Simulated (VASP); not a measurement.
# InP in VASP: a series of runs, part 2 of 2

VASP 6.6.1. The steps go on from the part before.

### Step 3. Single point, PBE

INCAR reads:

```
PREC = Accurate
ENCUT = 400
EDIFF = 1E-6
ISMEAR = 0
SIGMA = 0.02
LREAL = False
LASPH = True
NELM = 120
ALGO = Normal
ISIF = 2
LWAVE = False
LCHARG = False
LDIPOL = True
IDIPOL = 3
DIPOL = 0.5 0.5 0.500
GGA = PE
NBANDS = 16
GGA_COMPAT = False
NELMDL = -8
```

KPOINTS reads:

```
Automatic mesh
0
Gamma
  9 9 1
```

POSCAR reads:

```
InP
1.0
    4.4340000000      0.0000000000      0.0000000000
   -2.2170000000      3.8399566404      0.0000000000
    0.0000000000      0.0000000000     28.0000000000
In P
1 1
Direct
    0.3333333333      0.6666666667      0.5025535714
    0.6666666667      0.3333333333      0.4974464286
```

Potentials or basis: VASP PAW PBE potentials, release 64 (In_d, P).

Run with:

```bash
$ cat potpaw_PBE.64/In_d/POTCAR potpaw_PBE.64/P/POTCAR > POTCAR
$ mpirun -np 1 vasp_std > vasp.out
```

OUTCAR:

```text
PREC = Accurate
   ENCUT = 400
   EDIFF = 1E-6
   ISMEAR = 0
   LREAL = False
   LASPH = True
   NELM = 120
   ISIF = 2
   GGA = PE
   NELMDL = -8

 ion  position               nearest neighbor table
   1  0.333  0.667  0.503-   2 2.56   2 2.56   2 2.56
   2  0.667  0.333  0.497-   1 2.56   1 2.56   1 2.56

  LATTYP: Found a hexagonal cell.
 ALAT       =     4.4340000000
 C/A-ratio  =     6.3148398737

  Lattice vectors:

 A1 = (   4.4340000000,   0.0000000000,   0.0000000000)
 A2 = (  -2.2170000000,   3.8399566404,   0.0000000000)
 A3 = (   0.0000000000,   0.0000000000,  28.0000000000)

[... 407 lines left out ...]
  --------------------------------------------------------------------------------------
  -------------------------------------------------------------------------------------
  Total       -2.5943100     -2.5943100     -0.0104307      0.0000000      0.0000000      0.0000000
  in kB       -8.7187135     -8.7187135     -0.0350544      0.0000000      0.0000000      0.0000000
  external PRESSURE =      -5.8241605 kB  Pullay stress =       0.0000000 kB

 VOLUME and BASIS-vectors are now :
 -----------------------------------------------------------------------------
  energy-cutoff  :      400.00
  volume of cell :      476.74
      direct lattice vectors                 reciprocal lattice vectors
     4.434000000  0.000000000  0.000000000     0.225529995  0.130209804  0.000000000
    -2.217000000  3.839956640  0.000000000     0.000000000  0.260419607  0.000000000
     0.000000000  0.000000000 28.000000000     0.000000000  0.000000000  0.035714286

 POSITION                                       TOTAL-FORCE (eV/Angst)
 -----------------------------------------------------------------------------------
     -0.00000      2.55997     14.07150         0.000000      0.000000      0.048362
      2.21700      1.27999     13.92850        -0.000000     -0.000000     -0.048362
 -----------------------------------------------------------------------------------
    total drift:                               -0.000000      0.000000     -0.000092

  FREE ENERGIE OF THE ION-ELECTRON SYSTEM (eV)
  ---------------------------------------------------
  free  energy   TOTEN  =        -7.3922937427 eV

  energy  without entropy=       -7.3920151305  energy(sigma->0) =       -7.39215444

 vacuum level on the upper side and lower side of the slab         0.942         1.210
```

It took 5 min on 1 thread of Intel Xeon 8259CL, shared host; peak memory 0.45 GiB.

What came out:

| Item | Value |
| --- | --- |
| Free energy | -7.3923 eV |
| Largest force | 0.048 eV/Å |
| Band gap on the k mesh | zero (bands 9 and 10 overlap by 0.36 eV) |

Forces on the atoms (eV/Å):
```
In   0.000  0.000  0.048
P    0.000  0.000 -0.048
```

Levels at points of the mesh, in eV from the Fermi level:
```csv
k point,band 5,band 6,band 7,band 8,band 9,band 10,band 11,band 12,band 13,band 14
"(0.00, 0.00, 0.00)",-14.24,-9.95,-1.50,-0.74,-0.74,-0.36,4.07,4.33,4.33,4.61
```

Caveat: spin-orbit coupling is left out, which moves the levels of the heavy elements.

### Step 4. Single point, PBE

INCAR reads:

```
SYSTEM = InP
PREC = Accurate
ENCUT = 400
EDIFF = 1E-6
ISMEAR = 0
SIGMA = 0.02
LREAL = .FALSE.
LASPH = .TRUE.
NELM = 120
ALGO = Normal
ISIF = 2
LWAVE = .FALSE.
LCHARG = .FALSE.
LDIPOL = .TRUE.
IDIPOL = 3
DIPOL = 0.5 0.5 0.500
GGA = PE
NBANDS = 16
GGA_COMPAT = .FALSE.
NELMDL = -8
```

KPOINTS reads:

```
regular mesh
0
G
  9 9 1
  0 0 0
```

POSCAR reads:

```
InP
1.0
    4.4340000000      0.0000000000      0.0000000000
   -2.2170000000      3.8399566404      0.0000000000
    0.0000000000      0.0000000000     28.0000000000
In P
1 1
Direct
    0.3333333333      0.6666666667      0.5076607143
    0.6666666667      0.3333333333      0.4923392857
```

Run with:

```bash
$ cat potpaw_PBE.64/In_d/POTCAR potpaw_PBE.64/P/POTCAR > POTCAR
$ mpirun -np 1 vasp_std > vasp.out
```

Wall time 4.6 min (1 thread of Intel Xeon 8259CL, shared host); peak memory 0.45 GiB.

The run converged. Its results:

* Free energy: -7.3972 eV
* Largest force: 0.060 eV/Å
* Band gap on the k mesh: 0.14 eV (least direct gap 0.64 eV)

Forces in eV/Å, atoms in the order of the input:
```
In   0.000  0.000 -0.060
P    0.000  0.000  0.060
```

Levels at points of the mesh, in eV from the valence-band top:
```tsv
k point	band 5	band 6	band 7	band 8	band 9	band 10	band 11	band 12	band 13	band 14
(0.00, 0.00, 0.00)	-14.04	-9.76	-1.78	-0.50	-0.50	0.14	3.59	4.51	4.51	4.85
```

Caveat: semilocal functionals underestimate gaps, and a narrow one can read as zero; spin-orbit coupling is left out, which moves the levels of the heavy elements.

### Step 5. Single point, PBE

INCAR reads:

```
PREC = Accurate ; ENCUT = 400
EDIFF = 1E-6 ; ISMEAR = 0
SIGMA = 0.02 ; LREAL = False
LASPH = True ; NELM = 120
ALGO = Normal ; ISIF = 2
LWAVE = False ; LCHARG = False
LDIPOL = True ; IDIPOL = 3
DIPOL = 0.5 0.5 0.500 ; GGA = PE
NBANDS = 16 ; GGA_COMPAT = False
NELMDL = -8
```

KPOINTS reads:

```
Automatic mesh
0
Gamma
  9 9 1
```

POSCAR reads:

```
InP
1.0
    4.4340000000      0.0000000000      0.0000000000
   -2.2170000000      3.8399566404      0.0000000000
    0.0000000000      0.0000000000     28.0000000000
In P
1 1
Direct
    0.3333333333      0.6666666667      0.5127500000
    0.6666666667      0.3333333333      0.4872500000
```

Run with:

```bash
$ cat potpaw_PBE.64/In_d/POTCAR potpaw_PBE.64/P/POTCAR > POTCAR
$ mpirun -np 1 vasp_std > vasp.out
```

Run time: 4.8 min. Hardware: 1 thread of Intel Xeon 8259CL, shared host; peak memory 0.45 GiB.

The run converged. Its results:

| Item | Value |
| --- | --- |
| Free energy | -7.3005 eV |
| Largest force | 0.691 eV/Å |
| Band gap on the k mesh | 0.81 eV (least direct gap 0.90 eV) |

Forces on the atoms (eV/Å):
```
In   0.000  0.000 -0.691
P    0.000  0.000  0.691
```

Levels at points of the mesh, in eV from the valence-band top:
```
           k point  band 7  band 8  band 9  band 10  band 11  band 12
(0.00, 0.00, 0.00)   -2.11   -0.09   -0.09     0.81     3.12     4.63
```

Caveat: spin-orbit coupling is left out, which moves the levels of the heavy elements.

### Step 6. Single point, PBE

INCAR reads:

```
SYSTEM = InP
PREC = Accurate
ENCUT = 400
EDIFF = 1E-6
ISMEAR = 0
SIGMA = 0.02
LREAL = .False.
LASPH = .True.
NELM = 120
ALGO = Normal
ISIF = 2
LWAVE = .False.
LCHARG = .False.
LDIPOL = .True.
IDIPOL = 3
DIPOL = 0.5 0.5 0.500
GGA = PE
NBANDS = 16
GGA_COMPAT = .False.
NELMDL = -8
```

KPOINTS reads:

```
regular mesh
0
Gamma
  9 9 1
  0 0 0
```

POSCAR reads:

```
InP
1.0
    4.4340000000      0.0000000000      0.0000000000
   -2.2170000000      3.8399566404      0.0000000000
    0.0000000000      0.0000000000     28.0000000000
In P
1 1
Direct
    0.3333333333      0.6666666667      0.5178571429
    0.6666666667      0.3333333333      0.4821428571
```

Potentials or basis: VASP PAW PBE potentials, release 64 (In_d, P).

Run with:

```bash
$ cat potpaw_PBE.64/In_d/POTCAR potpaw_PBE.64/P/POTCAR > POTCAR
$ mpirun -np 1 vasp_std > vasp.out
```

It took 5.1 min on 1 thread of Intel Xeon 8259CL, shared host; peak memory 0.45 GiB.

Results (log left out):

```
Free energy            : -6.9753 eV
Largest force          : 1.601 eV/Å
Band gap on the k mesh : 0.97 eV
```

Forces on the atoms (eV/Å):
```
In   0.000  0.000 -1.601
P    0.000  0.000  1.601
```

Levels at points of the mesh, in eV from the valence-band top:
```
           k point  band 5  band 6  band 7  band 8  band 9  band 10  band 11  band 12  band 13  band 14
(0.00, 0.00, 0.00)  -13.80   -9.38   -2.83    0.00    0.00     0.97     2.40     4.05     4.53     4.74
```

Caveat: spin-orbit coupling is left out, which moves the levels of the heavy elements.

### Step 7. The runs side by side

```csv
cell,gap on the mesh (eV),largest force (eV/Å)
"as given, atomic positions A",0.98,1.13
"as given, atomic positions B",none,0.05
"as given, atomic positions C",0.14,0.06
"as given, atomic positions D",0.81,0.69
"as given, atomic positions E",0.97,1.60
```

Alike in all rows: task single point; level PBE; potentials or basis VASP PAW PBE potentials, release 64 (In_d, P); no spin polarisation; k mesh 9 × 9 × 1; cutoff (eV) 400; smearing gaussian 0.02 eV.

Caveats: spin-orbit coupling is left out, which moves the levels of the heavy elements; semilocal functionals underestimate gaps, and a narrow one can read as zero (at least some runs).

Total energies depend on the potentials used, so only differences within one code and one set of settings carry meaning.
